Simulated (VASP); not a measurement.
# CoSi (P2_13) in VASP: notebook

Runs on CoSi. Level: LDA. Tasks: single point.

Program: VASP 6.6.1. These are calculated values, not measurements. Logs are shortened: lines on timing, memory, paths and dates and some standing lists are left out, and cuts for length are marked.

### Step 1. The cell of the first run

It takes space group P2_13 (No. 198, cubic). Conventional cell: a = 4.438 Å, b = 4.438 Å, c = 4.438 Å, α = 90.00°, β = 90.00°, γ = 90.00°. Co (site symmetry 3) has 7 Si at 2.28 to 2.47 Å and 6 Co at 2.72 Å within 3.0 Å. Si (site symmetry 3) has 7 Co at 2.28 to 2.47 Å and 6 Si at 2.75 Å within 3.0 Å.

### Step 2. Single point, LDA, collinear spin, ferromagnetic start

INCAR

```
PREC     = Accurate       # precision mode
ENCUT    = 600            # plane-wave cutoff, eV
EDIFF    = 1E-6           # SCF threshold, eV
ISMEAR   = -1             # smearing method
SIGMA    = 0.05           # smearing width, eV
LREAL    = F              # projectors in reciprocal space
LASPH    = T              # aspherical terms in the spheres
NELM     = 200            # most SCF steps
ALGO     = Normal         # electronic algorithm
ISIF     = 2              # what is computed and relaxed
LWAVE    = F              # write WAVECAR
LCHARG   = T              # write CHGCAR
ISPIN    = 2              # spin polarisation
MAGMOM   = 3 3 3 3 0 0 0 0 # initial moments
LORBIT   = 11             # projections on sites
LMAXMIX  = 4              # l up to which the mixer works
LELF     = T              # ELF
LVHAR    = T            
NBANDS   = 40             # bands
GGA_COMPAT= F
```

KPOINTS

```
regular mesh
0
Gamma
  3 3 3
```

POSCAR

```
CoSi
1.0
    4.4380000000      0.0000000000      0.0000000000
    0.0000000000      4.4380000000      0.0000000000
    0.0000000000      0.0000000000      4.4380000000
Co Si
4 4
Direct
    0.1400000000      0.1400000000      0.1400000000
    0.3600000000      0.8600000000      0.6400000000
    0.6400000000      0.3600000000      0.8600000000
    0.8600000000      0.6400000000      0.3600000000
    0.8430000000      0.8430000000      0.8430000000
    0.6570000000      0.1570000000      0.3430000000
    0.3430000000      0.6570000000      0.1570000000
    0.1570000000      0.3430000000      0.6570000000
```

Potentials or basis: VASP PAW LDA potentials, release 64 (Co, Si).

The run is started by

```
$ cat potpaw_LDA.64/Co/POTCAR potpaw_LDA.64/Si/POTCAR > POTCAR
$ mpirun -np 1 vasp_std > vasp.out
```

OUTCAR:

```text
PREC = Accurate
   ENCUT = 600
   EDIFF = 1E-6
   ISMEAR = -1
   LREAL = F
   LASPH = T
   NELM = 200
   ISIF = 2
   ISPIN = 2
   LORBIT = 11

 ion  position               nearest neighbor table
   1  0.140  0.140  0.140-   5 2.28   6 2.33   7 2.33   8 2.33   7 2.47   8 2.47   6 2.47   2 2.72
                             4 2.72   2 2.72   4 2.72   3 2.72   3 2.72
   2  0.360  0.860  0.640-   6 2.28   5 2.33   7 2.33   8 2.33   7 2.47   8 2.47   5 2.47   1 2.72
                             3 2.72   1 2.72   3 2.72   4 2.72   4 2.72
   3  0.640  0.360  0.860-   7 2.28   6 2.33   5 2.33   8 2.33   8 2.47   6 2.47   5 2.47   4 2.72
                             2 2.72   2 2.72   4 2.72   1 2.72   1 2.72
   4  0.860  0.640  0.360-   8 2.28   6 2.33   7 2.33   5 2.33   6 2.47   5 2.47   7 2.47   3 2.72
                             1 2.72   1 2.72   3 2.72   2 2.72   2 2.72
   5  0.843  0.843  0.843-   1 2.28   2 2.33   3 2.33   4 2.33   3 2.47   4 2.47   2 2.47   6 2.75
                             7 2.75   8 2.75   6 2.75   8 2.75   7 2.75
   6  0.657  0.157  0.343-   2 2.28   1 2.33   3 2.33   4 2.33   3 2.47   4 2.47   1 2.47   8 2.75
                             5 2.75   5 2.75   7 2.75   7 2.75   8 2.75
   7  0.343  0.657  0.157-   3 2.28   2 2.33   1 2.33   4 2.33   4 2.47   2 2.47   1 2.47   8 2.75
                             5 2.75   8 2.75   6 2.75   6 2.75   5 2.75
   8  0.157  0.343  0.657-   4 2.28   2 2.33   3 2.33   1 2.33   2 2.47   1 2.47   3 2.47   7 2.75
                             5 2.75   7 2.75   5 2.75   6 2.75   6 2.75

  LATTYP: Found a simple cubic cell.
 ALAT       =     4.4380000000

  Lattice vectors:

 A1 = (   4.4380000000,   0.0000000000,   0.0000000000)
 A2 = (   0.0000000000,   4.4380000000,   0.0000000000)
 A3 = (   0.0000000000,   0.0000000000,   4.4380000000)

Analysis of symmetry for initial positions (statically):
=====================================================================
 Subroutine PRICEL returns:
 Original cell was already a primitive cell.

 Routine SETGRP: Setting up the symmetry group for a
 simple cubic supercell.

 Subroutine GETGRP returns: Found 12 space group operations
 (whereof  3 operations were pure point group operations)
 out of a pool of 48 trial point group operations.

The static configuration has the point symmetry C_3 .
 The point group associated with its full space group is T   .

Analysis of symmetry for dynamics (positions and initial velocities):
=====================================================================
 Subroutine PRICEL returns:
 Original cell was already a primitive cell.

 Routine SETGRP: Setting up the symmetry group for a
 simple cubic supercell.

 Subroutine GETGRP returns: Found 12 space group operations
 (whereof  3 operations were pure point group operations)
 out of a pool of 48 trial point group operations.
[... 157 lines left out ...]

 E-fermi :  11.9495     XC(G=0): -13.0273

 val. band max:       11.9001800281   @ k =   0.0000   0.0000   0.0000
 cond. band min:      12.1685802366   @ k =   0.3333   0.3333   0.3333
 fundamental gap:      0.2684002084
 Fermi energy:        11.9495333291

 spin component 1

 k-point     1 :       0.0000    0.0000    0.0000
  band No.  band energies     occupation
      1      -1.6620      1.00000
      2       3.7975      1.00000
      3       3.7975      1.00000
      4       3.7975      1.00000
      5       6.4931      1.00000
      6       6.4931      1.00000
[... 153 lines left out ...]
     37      18.4086      0.00000
     38      18.9738      0.00000
 Fermi energy:        11.9495333291

 spin component 2

 k-point     1 :       0.0000    0.0000    0.0000
  band No.  band energies     occupation
      1      -1.6619      1.00000
      2       3.7975      1.00000
      3       3.7975      1.00000
      4       3.7975      1.00000
      5       6.4931      1.00000
      6       6.4931      1.00000
[... 153 lines left out ...]
     37      18.4086      0.00000
     38      18.9738      0.00000
 [bands above 38 left out]

------------------------ aborting loop because EDIFF is reached ----------------------------------------

  FORCE on cell =-STRESS in cart. coord.  units (eV):
  Direction    XX          YY          ZZ          XY          YZ          ZX
  --------------------------------------------------------------------------------------
  -------------------------------------------------------------------------------------
  Total       -6.7750193     -6.7750193     -6.7750193      0.0000000      0.0000000      0.0000000
  in kB     -124.1821649   -124.1821649   -124.1821649      0.0000000      0.0000000      0.0000000
  external PRESSURE =    -124.1821649 kB  Pullay stress =       0.0000000 kB

 VOLUME and BASIS-vectors are now :
 -----------------------------------------------------------------------------
  energy-cutoff  :      600.00
  volume of cell :       87.41
      direct lattice vectors                 reciprocal lattice vectors
     4.438000000  0.000000000  0.000000000     0.225326724  0.000000000  0.000000000
     0.000000000  4.438000000  0.000000000     0.000000000  0.225326724  0.000000000
     0.000000000  0.000000000  4.438000000     0.000000000  0.000000000  0.225326724

 POSITION                                       TOTAL-FORCE (eV/Angst)
 -----------------------------------------------------------------------------------
      0.62132      0.62132      0.62132         0.094076      0.094076      0.094076
      1.59768      3.81668      2.84032        -0.094076     -0.094076      0.094076
      2.84032      1.59768      3.81668         0.094076     -0.094076     -0.094076
      3.81668      2.84032      1.59768        -0.094076      0.094076     -0.094076
      3.74123      3.74123      3.74123        -0.066991     -0.066991     -0.066991
      2.91577      0.69677      1.52223         0.066991      0.066991     -0.066991
      1.52223      2.91577      0.69677        -0.066991      0.066991      0.066991
      0.69677      1.52223      2.91577         0.066991     -0.066991      0.066991
 -----------------------------------------------------------------------------------
    total drift:                               -0.000000     -0.000000      0.000000

  FREE ENERGIE OF THE ION-ELECTRON SYSTEM (eV)
  ---------------------------------------------------
  free  energy   TOTEN  =       -62.4734255444 eV

  energy  without entropy=      -62.4595178230  energy(sigma->0) =      -62.46647168

 total charge

# of ion       s       p       d       tot
------------------------------------------
    1        0.437   0.611   7.590   8.638
    2        0.437   0.611   7.590   8.638
    3        0.437   0.611   7.590   8.638
    4        0.437   0.611   7.590   8.638
    5        0.735   0.885   0.000   1.620
    6        0.735   0.885   0.000   1.620
    7        0.735   0.885   0.000   1.620
    8        0.735   0.885   0.000   1.620
--------------------------------------------------
tot          4.687   5.984  30.362  41.033

 magnetization (x)

# of ion       s       p       d       tot
------------------------------------------
    1        0.000   0.000  -0.000  -0.000
    2        0.000   0.000  -0.000  -0.000
    3        0.000   0.000  -0.000  -0.000
    4        0.000   0.000  -0.000  -0.000
    5        0.000   0.000   0.000   0.000
    6        0.000   0.000   0.000   0.000
    7        0.000   0.000   0.000   0.000
    8        0.000   0.000   0.000   0.000
--------------------------------------------------
tot          0.000   0.000  -0.000  -0.000
```

OSZICAR:

```text
N       E                     dE             d eps       ncg     rms          rms(c)
DAV:   1     0.377416597171E+03    0.37742E+03   -0.23730E+04   640   0.168E+03
DAV:   2    -0.313817485480E+02   -0.40880E+03   -0.38510E+03   640   0.362E+02
DAV:   3    -0.641224358255E+02   -0.32741E+02   -0.30488E+02   752   0.120E+02
DAV:   4    -0.652193516975E+02   -0.10969E+01   -0.10916E+01   768   0.204E+01
DAV:   5    -0.652607770421E+02   -0.41425E-01   -0.41413E-01   824   0.365E+00    0.338E+01
DAV:   6    -0.750582771890E+02   -0.97975E+01   -0.77370E+01   792   0.126E+02    0.306E+01
DAV:   7    -0.623109129255E+02    0.12747E+02   -0.40480E+01   736   0.951E+01    0.797E+00
DAV:   8    -0.625704186821E+02   -0.25951E+00   -0.34035E+00   760   0.924E+00    0.332E+00
DAV:   9    -0.624794622151E+02    0.90956E-01   -0.22845E-01   880   0.580E+00    0.163E+00
DAV:  10    -0.624775544551E+02    0.19078E-02   -0.18866E-02   840   0.963E-01    0.644E-01
DAV:  11    -0.624734626650E+02    0.40918E-02   -0.23192E-03   840   0.362E-01    0.273E-01
DAV:  12    -0.624734579437E+02    0.47212E-05   -0.69743E-04   848   0.259E-01    0.136E-01
DAV:  13    -0.624734233370E+02    0.34607E-04   -0.56499E-05   888   0.618E-02    0.667E-02
DAV:  14    -0.624734259524E+02   -0.26154E-05   -0.10353E-05   744   0.353E-02    0.269E-02
DAV:  15    -0.624734255444E+02    0.40798E-06   -0.18738E-06   496   0.864E-03
   1 F= -.62473426E+02 E0= -.62466472E+02  d E =-.139077E-01  mag=    -0.0003
```

Wall time 62 s (1 thread of Intel Xeon 8259CL, shared host); peak memory 0.19 GiB.

What came out:

* Free energy: -62.4734 eV
* Pressure: -12.4 GPa
* Largest force: 0.163 eV/Å
* Band gap on the k mesh: zero (filled and empty bands touch)
* Net moment: 0.00 μB per cell
* Valence electrons inside the program's atomic spheres: Co 8.64; Si 1.62

Forces on the atoms (eV/Å):
```
Co   0.094  0.094  0.094
Co  -0.094 -0.094  0.094
Co   0.094 -0.094 -0.094
Co  -0.094  0.094 -0.094
Si  -0.067 -0.067 -0.067
Si   0.067  0.067 -0.067
Si  -0.067  0.067  0.067
Si   0.067 -0.067  0.067
```

Caveat: the k points lie up to 0.47 Å⁻¹ apart; the moments typed at the start vanished in this run.

### Step 3. Single point, LDA, collinear spin, ferromagnetic start

INCAR

```
PREC = Accurate
ENCUT = 600
EDIFF = 1E-6
ISMEAR = -1
SIGMA = 0.05
LREAL = False
LASPH = True
NELM = 200
ALGO = Normal
ISIF = 2
LWAVE = False
LCHARG = False
ISPIN = 2
MAGMOM = 3 3 3 3 0 0 0 0
LORBIT = 11
LMAXMIX = 4
NBANDS = 40
GGA_COMPAT = False
```

KPOINTS

```
Automatic mesh
0
Gamma
  5 5 5
```

POSCAR is that of step 2.

Potentials or basis: VASP PAW LDA potentials, release 64 (Co, Si).

The run is started by

```
$ cat potpaw_LDA.64/Co/POTCAR potpaw_LDA.64/Si/POTCAR > POTCAR
$ mpirun -np 1 vasp_std > vasp.out
```

Run time: 2.4 min. Hardware: 1 thread of Intel Xeon 8259CL, shared host; peak memory 0.22 GiB.

The run converged. Its results:

```yaml
Free_energy: -62.4282 eV
Pressure: -12.4 GPa
Largest_force: 0.163 eV/Å
Band_gap_on_the_k_mesh: zero (filled and empty bands touch)
Net_moment: 0.00 μB per cell
Valence_electrons_inside_the_program's_atomic_spheres: Co 8.64; Si 1.62
```

Forces in eV/Å, atoms in the order of the input:
```
Co   0.094  0.094  0.094
Co  -0.094 -0.094  0.094
Co   0.094 -0.094 -0.094
Co  -0.094  0.094 -0.094
Si  -0.070 -0.070 -0.070
Si   0.070  0.070 -0.070
Si  -0.070  0.070  0.070
Si   0.070 -0.070  0.070
```

Levels at points of the mesh, in eV from the Fermi level:
Spin up:
```csv
k point,band 23,band 24,band 25,band 26,band 27,band 28,band 29,band 30
"(0.00, 0.00, 0.00)",-0.80,-0.80,-0.04,-0.04,-0.04,2.44,2.44,2.44
```
Spin down:
| k point | band 23 | band 24 | band 25 | band 26 | band 27 | band 28 | band 29 | band 30 |
| --- | --- | --- | --- | --- | --- | --- | --- | --- |
| (0.00, 0.00, 0.00) | -0.80 | -0.80 | -0.04 | -0.04 | -0.04 | 2.44 | 2.44 | 2.44 |

Caveat: the cell stands under tension; the moments typed at the start vanished in this run.

The gap in the log of VASP goes by the Fermi energy; the results here count the filled bands.